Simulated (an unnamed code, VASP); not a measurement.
**Na3I2: VASP beside the unnamed code**

INCAR

```
ALGO = Normal
EDIFF = 1E-7
EDIFFG = -0.01
ENCUT = 600
GGA = PE
IBRION = 2
ISIF = 3
ISMEAR = 0
LASPH = True
LCHARG = False
LREAL = False
LWAVE = False
NELM = 60
NSW = 100
PREC = Accurate
SIGMA = 0.1
```

KPOINTS

```
k-points
0
Gamma
  6 6 4
```

File POSCAR:

```
Na3I2
1.0
    6.9318365033      0.0000000000      0.0000000000
   -3.4659182517      6.0031465067      0.0000000000
    0.0000000000      0.0000000000      9.2204602935
Na I
3 2
Direct
    0.6958396462      0.6958396462      0.0000000000
    0.3041603538      0.0000000000      0.0000000000
    0.0000000000      0.3041603538      0.0000000000
    0.0000000000      0.0000000000      0.2362267191
    0.0000000000      0.0000000000      0.7637732809
```

Input for the unnamed code:

```yaml
crystal:
  lattice:
    - [6.9318365033, 0.0, 0.0]
    - [-3.4659182517, 6.0031465067, 0.0]
    - [0.0, 0.0, 9.2204602935]
  atoms:
    - { symbol: Na, position: [0.6958396462, 0.6958396462, 0.0] }
    - { symbol: Na, position: [0.3041603538, 0.0, 0.0] }
    - { symbol: Na, position: [0.0, 0.3041603538, 0.0] }
    - { symbol: I, position: [0.0, 0.0, 0.2362267191] }
    - { symbol: I, position: [0.0, 0.0, 0.7637732809] }
basis:
  ecutwfc: 420
kpoints:
  mp_grid: { grid: [6, 6, 4] }
hamiltonian:
  xc: pbe
scf:
  occupations: { method: gaussian, width: 0.1 }
output:
  forces: true
  stress: true
  eigenvalues: true
relax:
  adjacent_minimum: "off"
  f_tol: 0.01
  max_steps: 80
  cell: { stress_tol: 0.05 }
```

Alike in both runs: task relaxation of cell and atoms; functional PBE; k mesh 6 × 6 × 4; occupations gaussian, width 0.1 eV; no spin polarisation.

|  | VASP | unnamed code |
| --- | --- | --- |
| version | VASP 6.6.1 | unnamed code |
| potentials or method | VASP PAW PBE potentials, release 64 (Na_pv, I) | scalar-relativistic, plane waves, PAW |
| plane-wave cutoff (eV) | 600 | 420 |
| valence electrons in the cell | 35 | 61 |

The unnamed code gave:

- gap on the k mesh at the Fermi level, each at its own relaxed structure (eV): none
- relaxed volume (Å³/atom): 76.74
- relaxed length of the cell vector where the two differ most in proportion (Å): 9.220

Task: What did VASP give for the same quantities?

Result: gap on the k mesh at the Fermi level, each at its own relaxed structure (eV): none; relaxed volume (Å³/atom): 76.77; relaxed length of the cell vector where the two differ most in proportion (Å): 9.225.

A gap of «none» marks a metal or a gap that the smearing closes. VASP's potentials hold 35 valence electrons a cell and the unnamed code's 61, so a difference there can come from the potentials and not from the codes.

Spin-orbit coupling is off throughout.

Time and hardware:

- unnamed code: 34 s of wall time on 1 thread of an AMD EPYC 9B14 (Zen 4), started by `dft run input.yaml --threads 1 --pin off --max-ram 2560MiB --backend cpu --events-out ev --progress --plain --runs-dir out`.

Each time is that of a single run on a shared host, so it is rough. The unnamed code's time covers its whole relaxation, of 2 steps. The unnamed code was a development build. These times show the scale of the cost.
